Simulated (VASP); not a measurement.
## Co4Si8H (a cell with a defect): single point with PBE

The system is Co4Si8H (a cell with a defect).

```
Co Si H
1.0
     5.36029    0.00000    0.00000
     0.00000    5.36029    0.00000
     0.00000    0.00000    5.36029
Co Si H
4 8 1
Direct
  0.00097 0.00254 0.00305
  0.97262 0.50254 0.50307
  0.48203 0.00252 0.50306
  0.48195 0.50253 0.00305
  0.23307 0.26337 0.74214
  0.23304 0.74164 0.26393
  0.73295 0.25069 0.25126
  0.73297 0.75422 0.75486
  0.23299 0.26346 0.26397
  0.23303 0.74171 0.74215
  0.73289 0.25086 0.75485
  0.73288 0.75438 0.25127
  0.27519 0.00259 0.00292
```

```
Program                : VASP 6.6.1
Task                   : single point
Functional             : PBE
Potentials or basis    : VASP PAW PBE potentials, release 64 (Co, Si, H)
Cutoff                 : 520 eV
k mesh                 : 3 × 3 × 3
Occupations            : methfessel-paxton, width 0.1 eV
Spin                   : no spin polarisation
Dipole correction      : no
Further INCAR settings : ALGO = Normal; EDIFF = 1e-07; NBANDS = 46
```

```yaml
Pressure: 2.9 GPa
Largest_force: 0.076 eV/Å
Band_gap_on_the_k_mesh: zero (an odd number of electrons rules out a gap without spin polarisation)
```

Forces in eV/Å, atoms in the order of the input:
```
Co  -0.076  0.000  0.001
Co  -0.014  0.000 -0.001
Co   0.003  0.001 -0.001
Co   0.006  0.001  0.002
Si   0.002  0.010 -0.008
Si   0.003 -0.009  0.008
Si   0.002 -0.001 -0.002
Si   0.001  0.006  0.002
Si   0.004  0.008  0.007
Si   0.003 -0.010 -0.008
Si   0.004 -0.006  0.002
Si   0.004  0.001 -0.002
H    0.058  0.000  0.001
```

Stress tensor (GPa, compression positive):
```
 1.02  0.00 -0.04
 0.00  3.77  0.01
-0.04  0.01  3.78
```

Levels at points of the mesh, in eV from the Fermi level:
```csv
k point,band 33,band 34,band 35,band 36,band 37,band 38
"(0.00, 0.00, 0.00)",-1.52,0.41,1.21,1.21,1.28,1.30
```

It took 97 s on 1 thread of AMD EPYC 9R45 96-Core Processor (Zen 5), with other jobs on the host, peak memory 0.24 GiB.

Caveat: the k points lie up to 0.39 Å⁻¹ apart, too coarse for converged energies and pressures of a metal; the run has no spin polarisation. Spin polarisation is off, so any magnetic state and its effect on volume and gap are missing.
